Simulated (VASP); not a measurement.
A run of VASP 6.6.1 is set up as follows.

INCAR

```
SYSTEM = LaMg2
PREC = Accurate
ENCUT = 520
EDIFF = 1E-6
ISMEAR = 0
SIGMA = 0.1
LREAL = .False.
LASPH = .True.
NELM = 100
ALGO = Normal
ISIF = 2
LWAVE = .False.
LCHARG = .False.
GGA = PS
IVDW = 12
NBANDS = 24
```

The input KPOINTS:

```
regular mesh
0
Gamma
  8 8 8
  0 0 0
```

POSCAR

```
LaMg2
1.0
    0.0000000000      4.2595476500      4.2595476500
    4.2595476500      0.0000000000      4.2595476500
    4.2595476500      4.2595476500      0.0000000000
La Mg
2 4
Direct
    0.7500000000      0.7500000000      0.7500000000
    0.5000000000      0.5000000000      0.5000000000
    0.1250000000      0.1250000000      0.1250000000
    0.6250000000      0.1250000000      0.1250000000
    0.1250000000      0.1250000000      0.6250000000
    0.1250000000      0.6250000000      0.1250000000
```

Potentials or basis: VASP PAW PBE potentials, release 64 (La, Mg).

The run is started by

```sh
$ cat potpaw_PBE.64/La/POTCAR potpaw_PBE.64/Mg/POTCAR > POTCAR
$ mpirun -np 1 vasp_std > vasp.out
```

(1) Estimate the dispersion energy per atom.

(2) What does it give for the pressure?

Results:

(1) -0.371 eV.

(2) 0.0 GPa.

Caveat: the PAW data sets were made with another functional, which shifts forces and pressure a little.

Timing: the PBEsol+D3(BJ) single point behind this (6 atoms in its input) took 2.1 min of wall time on one MPI rank of Intel Xeon Platinum 8559C (Emerald Rapids). The host was shared with other jobs, which can slow a run.
